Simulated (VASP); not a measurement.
Set up this calculation in VASP 6.6.1, as the native input.

- Task: single point
- Functional: PBE
- Potentials or basis: VASP PAW PBE potentials, release 64 (Pb_d)
- Cutoff: 500 eV
- k mesh: 8 × 8 × 8
- Occupations: gaussian, width 0.05 eV
- Spin: no spin polarisation
- Dipole correction: no
- Further INCAR settings: ALGO = Normal; EDIFF = 1e-06; NBANDS = 13

The structure of Pb lies in POSCAR:

```
Pb
1.0
    0.0000000000      2.5212292213      2.5212292213
    2.5212292213      0.0000000000      2.5212292213
    2.5212292213      2.5212292213      0.0000000000
Pb
1
Direct
    0.0000000000      0.0000000000      0.0000000000
```

These files were run (other wordings do the same):

INCAR

```
SYSTEM = Pb
PREC     = Accurate       ! precision mode
ENCUT    = 500            ! plane-wave cutoff, eV
EDIFF    = 1E-6           ! SCF threshold, eV
ISMEAR   = 0              ! smearing method
SIGMA    = 0.05           ! smearing width, eV
LREAL    = .False.        ! projectors in reciprocal space
LASPH    = .True.         ! aspherical terms in the spheres
NELM     = 120            ! most SCF steps
ALGO     = Normal         ! electronic algorithm
ISIF     = 2              ! what is computed and relaxed
LWAVE    = .False.        ! write WAVECAR
LCHARG   = .True.         ! write CHGCAR
GGA      = PE             ! functional
LELF     = .True.         ! ELF
LVHAR    = .True.       
NBANDS   = 13             ! bands
GGA_COMPAT= .False.
```

KPOINTS

```
regular mesh
0
Gamma
  8 8 8
  0 0 0
```

Potentials or basis: VASP PAW PBE potentials, release 64 (Pb_d).

Launch:

```sh
$ cat potpaw_PBE.64/Pb_d/POTCAR > POTCAR
$ mpirun -np 1 vasp_std > vasp.out
```

Results of the run:

```json
{
 "Pressure": "0.0 GPa",
 "Band gap on the k mesh": "zero (bands 7 and 8 overlap by 8.25 eV)"
}
```

Caveat: spin-orbit coupling is left out, which moves the levels of the heavy elements.

Run time: 12 s on 1 thread of Intel Xeon 8481C, on a shared host, peak memory 0.16 GiB.
